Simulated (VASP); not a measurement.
# Si2B3 (Cmcm) in VASP: relaxation of cell and atoms with PBE

Aim: the relaxation of cell and atoms of Si2B3 with PBE.

Everything below comes from runs of VASP 6.6.1. Logs are shortened: lines on timing, memory, paths and dates and some standing lists are left out, and cuts for length are marked.

**1. The cell of the first run**

Symmetry: Cmcm, No. 63, orthorhombic system. Conventional cell: a = 3.172 Å, b = 18.988 Å, c = 3.097 Å, α = 90.00°, β = 90.00°, γ = 90.00°. Within 3.2 Å of Si (site symmetry m2m) lie 7 B at 2.26 to 2.37 Å and 10 Si at 2.83 to 3.17 Å. Si (site symmetry m2m) has 12 B at 2.38 to 2.46 Å and 8 Si at 2.94 to 3.17 Å within 3.2 Å. B (site symmetry m2m) has 3 B at 1.79 to 1.80 Å and 6 Si at 2.40 to 2.42 Å within 2.5 Å. Within 2.5 Å of B (site symmetry m2m) lie 2 B at 1.84 Å and 7 Si at 2.30 to 2.46 Å. Within 2.4 Å of B (site symmetry m2m) lie 3 B at 1.80 to 1.84 Å and 6 Si at 2.26 to 2.38 Å.

The cell was generated, and may not be a known phase.

**2. Relaxation of cell and atoms, PBE**

Input file INCAR:

```
SYSTEM = Si2B3
PREC = Accurate ; ENCUT = 500
EDIFF = 1E-7 ; ISMEAR = 0
SIGMA = 0.2 ; LREAL = .FALSE.
LASPH = .TRUE. ; NELM = 120
ALGO = Normal ; ISIF = 3
LWAVE = .FALSE. ; LCHARG = .FALSE.
GGA = PE ; IBRION = 2
NSW = 36 ; EDIFFG = -0.08
GGA_COMPAT = .FALSE. ; NELMIN = 4
```

Input file KPOINTS:

```
Automatic mesh
0
G
  5 5 5
  0 0 0
```

Input file POSCAR:

```
Si2B3
1.0
    1.5860986300     -9.4938459900      0.0000000000
    1.5860986300      9.4938459900      0.0000000000
    0.0000000000      0.0000000000      3.0965189600
Si B
4 6
Direct
    0.2962999900      0.7037000100      0.2500000000
    0.7037000100      0.2962999900      0.7500000000
    0.5723400100      0.4276599900      0.2500000000
    0.4276599900      0.5723400100      0.7500000000
    0.9764000100      0.0235999900      0.2500000000
    0.0235999900      0.9764000100      0.7500000000
    0.1712999900      0.8287000100      0.2500000000
    0.8287000100      0.1712999900      0.7500000000
    0.8813999900      0.1186000100      0.2500000000
    0.1186000100      0.8813999900      0.7500000000
```

Potentials or basis: VASP PAW PBE potentials, release 64 (Si, B).

Started as:

```sh
cat potpaw_PBE.64/Si/POTCAR potpaw_PBE.64/B/POTCAR > POTCAR
mpirun -np 1 vasp_std > vasp.out
```

OUTCAR:

```text
SYSTEM = Si2B3
   PREC = Accurate
   ENCUT = 500
   EDIFF = 1E-7
   ISMEAR = 0
   LREAL = .FALSE.
   LASPH = .TRUE.
   NELM = 120
   ISIF = 3
   GGA = PE
   IBRION = 2
   NSW = 36
   EDIFFG = -0.08
   NELMIN = 4

 ion  position               nearest neighbor table
   1  0.296  0.704  0.250-   9 2.26   9 2.26   8 2.30   8 2.30   8 2.30   8 2.30   7 2.37   2 2.83
                             2 2.83   2 2.83   2 2.83   4 2.94   4 2.94
   2  0.704  0.296  0.750-  10 2.26  10 2.26   7 2.30   7 2.30   7 2.30   7 2.30   8 2.37   1 2.83
                             1 2.83   1 2.83   1 2.83   3 2.94   3 2.94
   3  0.572  0.428  0.250-  10 2.38  10 2.38  10 2.38  10 2.38   6 2.40   6 2.40   6 2.40   6 2.40
                             5 2.42   5 2.42   7 2.46   7 2.46   2 2.94   2 2.94
   4  0.428  0.572  0.750-   9 2.38   9 2.38   9 2.38   9 2.38   5 2.40   5 2.40   5 2.40   5 2.40
                             6 2.42   6 2.42   8 2.46   8 2.46   1 2.94   1 2.94
   5  0.976  0.024  0.250-   6 1.79   6 1.79   9 1.80   4 2.40   4 2.40   4 2.40   4 2.40   3 2.42
                             3 2.42
   6  0.024  0.976  0.750-   5 1.79   5 1.79  10 1.80   3 2.40   3 2.40   3 2.40   3 2.40   4 2.42
                             4 2.42
   7  0.171  0.829  0.250-  10 1.84  10 1.84   2 2.30   2 2.30   2 2.30   2 2.30   1 2.37   3 2.46
                             3 2.46
   8  0.829  0.171  0.750-   9 1.84   9 1.84   1 2.30   1 2.30   1 2.30   1 2.30   2 2.37   4 2.46
                             4 2.46
   9  0.881  0.119  0.250-   5 1.80   8 1.84   8 1.84   1 2.26   1 2.26   4 2.38   4 2.38   4 2.38
                             4 2.38
  10  0.119  0.881  0.750-   6 1.80   7 1.84   7 1.84   2 2.26   2 2.26   3 2.38   3 2.38   3 2.38
                             3 2.38

  LATTYP: Found a base centered orthorhombic cell.
 ALAT       =     3.1721972600
 B/A-ratio  =     5.9856592840
 C/A-ratio  =     0.9761432554

  Lattice vectors:

 A1 = (   1.5860986300,  -9.4938459900,   0.0000000000)
 A2 = (   1.5860986300,   9.4938459900,   0.0000000000)
 A3 = (   0.0000000000,   0.0000000000,   3.0965189600)

Analysis of symmetry for initial positions (statically):
=====================================================================
 Subroutine PRICEL returns:
 Original cell was already a primitive cell.

 Routine SETGRP: Setting up the symmetry group for a
 base centered orthorhombic supercell.

 Subroutine GETGRP returns: Found  8 space group operations
 (whereof  4 operations were pure point group operations)
 out of a pool of  8 trial point group operations.

The static configuration has the point symmetry C_2h.
 The point group associated with its full space group is D_2h.

Analysis of symmetry for dynamics (positions and initial velocities):
=====================================================================
 Subroutine PRICEL returns:
 Original cell was already a primitive cell.

 Routine SETGRP: Setting up the symmetry group for a
 base centered orthorhombic supercell.

 Subroutine GETGRP returns: Found  8 space group operations
 (whereof  4 operations were pure point group operations)
 out of a pool of  8 trial point group operations.

The dynamic configuration has the point symmetry C_2h.
 The point group associated with its full space group is D_2h.

 Subroutine INISYM returns: Found  8 space group operations
 (whereof  4 operations are pure point group operations),
 and found     1 'primitive' translations

----------------------------------------------------------------------------------------

                                     Primitive cell

  volume of cell :      93.2559

  direct lattice vectors                    reciprocal lattice vectors
     1.586098630 -9.493845990  0.000000000     0.315238908 -0.052665695  0.000000000
     1.586098630  9.493845990  0.000000000     0.315238908  0.052665695  0.000000000
     0.000000000  0.000000000  3.096518960     0.000000000  0.000000000  0.322943283

  length of vectors
     9.625425733  9.625425733  3.096518960     0.319607954  0.319607954  0.322943283

  position of ions in fractional coordinates (direct lattice)
     0.296299990  0.703700010  0.250000000
     0.703700010  0.296299990  0.750000000
     0.572340010  0.427659990  0.250000000
     0.427659990  0.572340010  0.750000000
     0.976400010  0.023599990  0.250000000
     0.023599990  0.976400010  0.750000000
     0.171299990  0.828700010  0.250000000
     0.828700010  0.171299990  0.750000000
     0.881399990  0.118600010  0.250000000
     0.118600010  0.881399990  0.750000000

  ion indices of the primitive-cell ions
   primitive index   ion index
                 1           1
                 2           2
                 3           3
                 4           4
                 5           5
                 6           6
                 7           7
                 8           8
                 9           9
                10          10

----------------------------------------------------------------------------------------

 KPOINTS: Automatic mesh

Automatic generation of k-mesh.
 Grid dimensions read from file:
 generate k-points for:    5    5    5

 Generating k-lattice:

  Cartesian coordinates                     Fractional coordinates (reciprocal lattice)
     0.063047782 -0.010533139  0.000000000     0.200000000 -0.000000000  0.000000000
     0.063047782  0.010533139  0.000000000    -0.000000000  0.200000000  0.000000000
     0.000000000  0.000000000  0.064588657     0.000000000  0.000000000  0.200000000

  Length of vectors
     0.063921591  0.063921591  0.064588657

  Shift w.r.t. Gamma in fractional coordinates (k-lattice)
     0.000000000  0.000000000  0.000000000

 Subroutine IBZKPT returns following result:
 ===========================================

 Found     27 irreducible k-points:

 Following reciprocal coordinates:
            Coordinates               Weight
  0.000000  0.000000  0.000000      1.000000
  0.200000  0.000000  0.000000      4.000000
  0.400000  0.000000  0.000000      4.000000
  0.200000  0.200000  0.000000      2.000000
  0.400000  0.200000  0.000000      4.000000
 -0.400000  0.200000  0.000000      4.000000
[... 16 lines left out ...]
  0.400000  0.200000  0.400000      8.000000
 -0.400000  0.200000  0.400000      8.000000
 [... further k-points ...]
   k-points           NKPTS =     27   k-points in BZ     NKDIM =     27   number of bands    NBANDS=     23
   number of dos      NEDOS =    301   number of ions     NIONS =     10
   total plane-waves  NPLWV = 117600
   dimension x,y,z NGX =    70 NGY =   70 NGZ =   24
   dimension x,y,z NGXF=   140 NGYF=  140 NGZF=   48
   ions per type =               4   6
   NGX,Y,Z   is equivalent  to a cutoff of  12.09, 12.09, 12.89 a.u.
   NGXF,Y,Z  is equivalent  to a cutoff of  24.18, 24.18, 25.77 a.u.
 SYSTEM =  Si2B3
   PREC   = accura    normal or accurate (medium, high low for compatibility)
   ISTART =      0    job   : 0-new  1-cont  2-samecut
   ICHARG =      2    charge: 1-file 2-atom 10-const
   ISPIN  =      1    spin polarized calculation?
   LNONCOLLINEAR =      F non collinear calculations
   LSORBIT =      F    spin-orbit coupling
   LASPH  =      T    aspherical Exc in radial PAW
   ENCUT  =  500.0 eV  36.75 Ry    6.06 a.u.  17.55 17.55  5.65*2*pi/ulx,y,z
   NELM   =    120;   NELMIN=  4; NELMDL= -5     # of ELM steps
   EDIFF  = 0.1E-06   stopping-criterion for ELM
   LREAL  =      F    real-space projection
   EDIFFG = -.8E-01   stopping-criterion for IOM
   NSW    =     36    number of steps for IOM
   IBRION =      2    ionic relax: 0-MD 1-quasi-New 2-CG
   NFREE  =      1    steps in history (QN), initial steepest desc. (CG)
   ISIF   =      3    stress and relaxation
   ISYM   =      2    0-nonsym 1-usesym 2-fastsym
   POTIM  = 0.5000    time-step for ionic-motion
   TEBEG  =    0.0;   TEEND  =   0.0 temperature during run
   PSTRESS=    0.0 pullay stress
   NELECT =      34.0000    total number of electrons
   NUPDOWN=      -1.0000    fix difference up-down
   EMIN   =  10.00;   EMAX   =-10.00  energy-range for DOS
   EFERMI =   0.00;   METHOD = LEGACY
   ISMEAR =     0;   SIGMA  =   0.20  broadening in eV -4-tet -1-fermi 0-gaus
   EFERMI_NEDOS =   21; number of points for ismear=-14 and -15
   IALGO  =     38    algorithm
   IMIX   =      4    mixing-type and parameters
     AMIX     =   0.40;   BMIX     =  1.00
     AMIX_MAG =   1.60;   BMIX_MAG =  1.00
  volume/ion in A,a.u.               =       9.33        62.93
  Fermi-wavevector in a.u.,A,eV,Ry     =   1.169524  2.210080 18.609860  1.367786
  Thomas-Fermi vector in A             =   2.305995
   LORBIT       =      0    0 simple, 1 ext, 2 COOP (PROOUT), +10 PAW based schemes
   GGA     = PE    functional components
   LHFCALC =     F    Hartree Fock is set to
   AEXX    =    0.0000 exact exchange contribution
   IVDW    =     0    specifies the selected vdW correction
   LEPSILON=     F    determine dielectric tensor
   LRPA    =     F    only Hartree local field effects (RPA)
 conjugate gradient relaxation of ions
 non-spin polarized calculation
 Gauss-broadening in eV      SIGMA  =   0.20
  energy-cutoff  :      500.00
  volume of cell :       93.26
 maximum number of plane-waves:      2386
 NGX is ok and might be reduce to    70

--------------------------------------- Ionic step        1  -------------------------------------------

 number of electron      33.9999999 magnetization

 Free energy of the ion-electron system (eV)
  ---------------------------------------------------
  ext. energy  EPLUGINS =         0.00000000
  ---------------------------------------------------
  free energy    TOTEN  =       -54.82464338 eV

  energy without entropy =      -54.75238457  energy(sigma->0) =      -54.78851398

------------------------ aborting loop because EDIFF is reached ----------------------------------------

  FORCE on cell =-STRESS in cart. coord.  units (eV):
  Direction    XX          YY          ZZ          XY          YZ          ZX
  --------------------------------------------------------------------------------------
  -------------------------------------------------------------------------------------
  Total        4.8564538     -0.4479114     -7.9799849      0.0000000      0.0000000      0.0000000
  in kB       83.4360489     -7.6953190   -137.0997113      0.0000000      0.0000000      0.0000000
  external PRESSURE =     -20.4529938 kB  Pullay stress =       0.0000000 kB
[... 113 lines left out ...]
  FREE ENERGIE OF THE ION-ELECTRON SYSTEM (eV)
  ---------------------------------------------------
  free  energy   TOTEN  =       -55.3283774245 eV

  energy  without entropy=      -55.2660458714  energy(sigma->0) =      -55.29721165

 E-fermi :  10.1811     XC(G=0): -11.8638

 val. band max:       10.1461945825   @ k =   0.0000   0.0000   0.4000
 cond. band min:      10.1825807163   @ k =  -0.4000   0.4000   0.4000
 fundamental gap:      0.0363861338
 Fermi energy:        10.1810507567

 k-point     1 :       0.0000    0.0000    0.0000
  band No.  band energies     occupation
      1      -6.1152      2.00000
      2      -4.5498      2.00000
      3      -4.4560      2.00000
      4      -0.2509      2.00000
      5       0.2630      2.00000
      6       3.7753      2.00000
[... 613 lines left out ...]
     22      12.3935      0.00000
     23      13.1033      0.00000

 [... further k-points ...]

[... ionic steps 4 to 23 ...]

--------------------------------------- Ionic step       24  -------------------------------------------

 number of electron      34.0000001 magnetization

------------------------ aborting loop because EDIFF is reached ----------------------------------------
[... 83 lines left out ...]
--------------------------------------- Ionic step       26  -------------------------------------------

 number of electron      34.0000001 magnetization

 Free energy of the ion-electron system (eV)
  ---------------------------------------------------
  ext. energy  EPLUGINS =         0.00000000
  ---------------------------------------------------
  free energy    TOTEN  =       -56.61346002 eV

  energy without entropy =      -56.55439301  energy(sigma->0) =      -56.58392652

 E-fermi :   9.4215     XC(G=0): -11.7190

 val. band max:        9.3892942461   @ k =  -0.2000   0.2000   0.2000
 cond. band min:       9.4387497389   @ k =   0.0000   0.0000   0.2000
 fundamental gap:      0.0494554928
 Fermi energy:         9.4214766498

 k-point     1 :       0.0000    0.0000    0.0000
  band No.  band energies     occupation
      1      -6.2055      2.00000
      2      -4.5663      2.00000
      3      -4.1911      2.00000
      4       0.8437      2.00000
      5       1.1282      2.00000
      6       2.7301      2.00000
[... 613 lines left out ...]
     22      12.1086      0.00000
     23      12.3629      0.00000

 [... further k-points ...]

------------------------ aborting loop because EDIFF is reached ----------------------------------------

  FORCE on cell =-STRESS in cart. coord.  units (eV):
  Direction    XX          YY          ZZ          XY          YZ          ZX
  --------------------------------------------------------------------------------------
  -------------------------------------------------------------------------------------
  Total       -0.1978794     -0.1517124      0.4273107      0.0000000     -0.0000000      0.0000000
  in kB       -3.3047782     -2.5337450      7.1365056      0.0000000     -0.0000000      0.0000000
  external PRESSURE =       0.4326608 kB  Pullay stress =       0.0000000 kB
[... 25 lines left out ...]
  FREE ENERGIE OF THE ION-ELECTRON SYSTEM (eV)
  ---------------------------------------------------
  free  energy   TOTEN  =       -56.6134600201 eV

  energy  without entropy=      -56.5543930147  energy(sigma->0) =      -56.58392652

 reached required accuracy - stopping structural energy minimisation
```

Wall time 19 min (1 thread of Intel Xeon 6975P-C (Granite Rapids), shared host); peak memory 0.37 GiB.

What came out:

| Quantity | Value |
| --- | --- |
| Free energy | -56.6135 eV |
| Relaxed volume | 9.59 Å³/atom |
| Relaxed cell | a = 8.731 Å, b = 8.731 Å, c = 3.013 Å, α = 90.00°, β = 90.00°, γ = 155.31° |
| Space group after relaxing (to 0.1 Å) | Cmcm (No. 63) |
| Energy gained by relaxing | 178.9 meV/atom |
| Ionic steps | 26 |
| Pressure after relaxing | 0.0 GPa |
| Largest force after relaxing | 0.067 eV/Å |
| Band gap on the k mesh | zero (bands 17 and 18 overlap by 3.38 eV) |

Forces in eV/Å, atoms in the order of the input:
```
Si   0.000 -0.067  0.000
Si   0.000  0.067  0.000
Si   0.000  0.054  0.000
Si   0.000 -0.054  0.000
B    0.000  0.021  0.000
B    0.000 -0.021  0.000
B    0.000  0.012  0.000
B    0.000 -0.012  0.000
B    0.000  0.061  0.000
B    0.000 -0.061  0.000
```

Step by step:
```csv
step,energy change (eV),largest force (eV/Å),pressure (GPa),volume (Å³)
1,0.0000,0.9804,-2.05,93.26
2,-0.4346,0.4014,0.92,91.57
3,-0.5037,0.6331,3.00,90.77
4,-0.6756,0.6649,1.68,92.46
5,-0.7108,0.8943,1.77,93.30
6,-0.8453,1.3856,1.46,94.87
7,-0.6880,3.3575,2.44,97.63
8,-0.8945,2.1880,1.10,95.92
9,-0.9708,2.1875,0.61,96.59
10,-1.0498,2.0872,0.07,97.87
11,-0.9991,1.5213,0.57,100.25
12,-1.0669,2.0028,0.00,98.44
13,-1.0660,1.7518,0.13,99.43
14,-1.0742,1.9119,0.00,98.82
15,-1.1872,1.4515,-0.54,98.77
16,-1.3959,0.8329,-1.39,98.64
17,-1.3374,2.2159,-1.31,98.33
18,-1.4351,1.1514,-1.59,98.51
19,-1.5344,1.0599,-1.68,98.01
20,-1.6648,0.9012,-1.21,96.70
21,-1.6676,0.8799,-0.96,96.44
22,-1.7271,0.4112,-0.30,95.86
23,-1.7525,0.3044,0.70,95.14
24,-1.7730,0.2413,0.60,95.32
25,-1.7823,0.1654,0.52,95.53
26,-1.7888,0.0673,0.04,95.93
```

Final structure:
```yaml
crystal:
  lattice:
    - [1.86650, -8.52878, 0.00000]
    - [1.86650, 8.52878, 0.00000]
    - [0.00000, 0.00000, 3.01316]
  atoms:
    - { symbol: Si, position: [0.30239, 0.69761, 0.25000] }
    - { symbol: Si, position: [0.69761, 0.30239, 0.75000] }
    - { symbol: Si, position: [0.55949, 0.44051, 0.25000] }
    - { symbol: Si, position: [0.44051, 0.55949, 0.75000] }
    - { symbol: B, position: [0.97252, 0.02748, 0.25000] }
    - { symbol: B, position: [0.02748, 0.97252, 0.75000] }
    - { symbol: B, position: [0.18280, 0.81720, 0.25000] }
    - { symbol: B, position: [0.81720, 0.18280, 0.75000] }
    - { symbol: B, position: [0.86906, 0.13094, 0.25000] }
    - { symbol: B, position: [0.13094, 0.86906, 0.75000] }
```

Levels at points of the mesh, in eV from the Fermi level:
```tsv
k point	band 14	band 15	band 16	band 17	band 18	band 19	band 20	band 21
(0.00, 0.00, 0.00)	-2.21	-1.97	-1.30	-1.03	0.79	1.54	2.42	2.70
```

Caveat: the k points lie up to 0.42 Å⁻¹ apart in the final cell, too coarse for converged energies and pressures of a metal; the relaxation stopped at a loose force limit of 0.08 eV/Å, so its end isn't a converged minimum.

The gap in the log of VASP goes by the Fermi energy; the results here count the filled bands.